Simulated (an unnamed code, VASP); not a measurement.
AlN: VASP beside the unnamed code

File INCAR:

```
PREC = Accurate
ENCUT = 520
EDIFF = 1E-6
ISMEAR = 0
SIGMA = 0.05
LREAL = False
LASPH = True
NELM = 60
ALGO = Normal
ISIF = 2
LWAVE = False
LCHARG = False
GGA = PE
NBANDS = 26
```

Contents of KPOINTS:

```
Automatic mesh
0
Gamma
  8 6 4
```

Contents of POSCAR:

```
AlN
1.0
   -1.6567491617      2.8695737234      0.0000000000
    0.0000000000      0.0000000000      4.1874629526
    4.9702474850      2.8695737234      0.0000000000
Al N
4 4
Direct
    0.4100288662      0.7500000000      0.2127288397
    0.0000000000      0.7500000000      0.6666666667
    0.0000000000      0.2500000000      0.3333333333
    0.5000000000      0.2500000000      0.8333333333
    0.5000000000      0.2500000000      0.1666666667
    0.0000000000      0.2500000000      0.6666666667
    0.0000000000      0.7500000000      0.3333333333
    0.5000000000      0.7500000000      0.8333333333
```

Input for the unnamed code:

```yaml
crystal:
  lattice:
    - [-1.6567491617, 2.8695737234, 0.0]
    - [0.0, 0.0, 4.1874629526]
    - [4.970247485, 2.8695737234, 0.0]
  atoms:
    - { symbol: Al, position: [0.4100288662, 0.75, 0.2127288397] }
    - { symbol: Al, position: [0.0, 0.75, 0.6666666667] }
    - { symbol: Al, position: [0.0, 0.25, 0.3333333333] }
    - { symbol: Al, position: [0.5, 0.25, 0.8333333333] }
    - { symbol: "N", position: [0.5, 0.25, 0.1666666667] }
    - { symbol: "N", position: [0.0, 0.25, 0.6666666667] }
    - { symbol: "N", position: [0.0, 0.75, 0.3333333333] }
    - { symbol: "N", position: [0.5, 0.75, 0.8333333333] }
basis:
  ecutwfc: 420
kpoints:
  mp_grid: { grid: [8, 6, 4] }
hamiltonian:
  xc: pbe
  pseudopotentials: { kind: paw, paw: { folder: soft_1 } }
scf:
  occupations: { method: gaussian, width: 0.05 }
output:
  forces: true
  stress: true
  eigenvalues: true
```

Alike in both runs: task single point; functional PBE; k mesh 8 × 6 × 4; occupations gaussian, width 0.05 eV; no spin polarisation.

|  | VASP | unnamed code |
| --- | --- | --- |
| version | VASP 6.6.1 | unnamed code |
| potentials or method | VASP PAW PBE potentials, release 64 (Al, N) | scalar-relativistic, plane waves, PAW |
| plane-wave cutoff (eV) | 520 | 420 |
| valence electrons in the cell | 32 | 32 |

|  | VASP | unnamed code | unnamed code less VASP |
| --- | --- | --- | --- |
| gap on the k mesh at the Fermi level (eV) | 2.93 | 2.93 | -0.008 |
| least direct gap on the mesh (eV) | 2.93 | 2.93 | -0.008 |
| pressure (GPa) | 9.3 | 9.5 | +0.12 |
| traceless stress, the component that is largest in VASP (GPa) | -16.58 | -16.50 | +0.080 |
| rms of the force components (eV/Å) | 3.879 | 3.865 | -0.0143 |

Atom by atom the forces differ by 0.015 eV/Å (rms over components).

Cost of the runs:

|  | VASP | unnamed code |
| --- | --- | --- |
| wall time | not given | 12 s |
| run on | 1 core | 2 threads |
| processor | Intel Xeon Platinum 8124M (Skylake/Cascade Lake) | Arm Neoverse N1 |
| launch command | `mpirun -np 1 vasp_std > vasp.out` | `dft run input.yaml --threads 2 --pin off --max-ram 4096MiB --backend cpu --events-out ev --progress --plain --runs-dir out` |

Each time is that of a single run on a host shared with other jobs, which can slow it. A time includes anything else that the run computed. The unnamed code was a development build.
